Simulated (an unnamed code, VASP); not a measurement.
**Two plane-wave programs on Sn**

Contents of INCAR:

```
PREC     = Accurate       # precision mode
ENCUT    = 520            # plane-wave cutoff, eV
EDIFF    = 1E-7           # SCF threshold, eV
ISMEAR   = -1             # smearing method
SIGMA    = 1.0            # smearing width, eV
LREAL    = False          # projectors in reciprocal space
LASPH    = True           # aspherical terms in the spheres
NELM     = 60             # most SCF steps
ALGO     = Normal         # electronic algorithm
ISIF     = 2              # what is computed and relaxed
LWAVE    = False          # write WAVECAR
LCHARG   = False          # write CHGCAR
GGA      = CA             # functional
NBANDS   = 21             # bands
```

The input KPOINTS:

```
regular mesh
0
Gamma
  9 9 9
```

Contents of POSCAR:

```
Sn
1.0
    0.0000000000      3.2380799619      3.2380799619
    3.2380799619      0.0000000000      3.2380799619
    3.2380799619      3.2380799619      0.0000000000
Sn
2
Direct
    0.5000000000      0.5000000000      0.5000000000
    0.7500000000      0.7500000000      0.7500000000
```

Input for the unnamed code:

```yaml
crystal:
  lattice:
    - [0.0, 3.2380799619, 3.2380799619]
    - [3.2380799619, 0.0, 3.2380799619]
    - [3.2380799619, 3.2380799619, 0.0]
  atoms:
    - { symbol: Sn, position: [0.5, 0.5, 0.5] }
    - { symbol: Sn, position: [0.75, 0.75, 0.75] }
hamiltonian:
  xc: lda
  pseudopotentials:
    kind: paw
    paw:
      Sn: "pseudopotentials/Sn.paw"
basis:
  ecutwfc: 420
  fft_grid_basis: typed
kpoints:
  mp_grid: { grid: [9, 9, 9], shift: [0, 0, 0] }
magnetization:
  spin_polarized: false
scf:
  occupations: { method: fermi_dirac, width: 1.0 }
  lower_state_search: "off"
output:
  stress: true
  write_density: true
  write_potential: true
  elf: true
  volumetric_format: npy
```

Alike in both runs: task single point; functional LDA; k mesh 9 × 9 × 9; occupations fermi-dirac, width 1 eV; no spin polarisation.

```csv
,VASP,unnamed code
version,VASP 6.6.1,unnamed code
potentials or method,"VASP PAW LDA potentials, release 64 (Sn_d), cutoff 520 eV","plane waves (420 eV) with PAW, scalar-relativistic"
valence electrons in the cell,28,28
```

|  | VASP | unnamed code | unnamed code less VASP |
| --- | --- | --- | --- |
| pressure (GPa) | 4.2 | 4.3 | +0.02 |

LDA's correlation is that of Perdew and Zunger in VASP and of Perdew and Wang (1992) in the unnamed code.

How long it took:

|  | unnamed code | VASP |
| --- | --- | --- |
| wall time | 1.2 s | not given |
| run on | 2 threads | 1 core |
| processor | Intel Xeon 6975P-C (Granite Rapids) | Intel Xeon Platinum 8488C (Sapphire Rapids) |
| launch command | `dft run input.yaml --threads 2 --pin off --max-ram 5120MiB --backend cpu --events-out ev --progress --plain --runs-dir out` | `mpirun -np 1 vasp_std > vasp.out` |

Each run was timed once on a shared host, so it is rough. A time includes anything else that the run computed. The unnamed code was a development build.
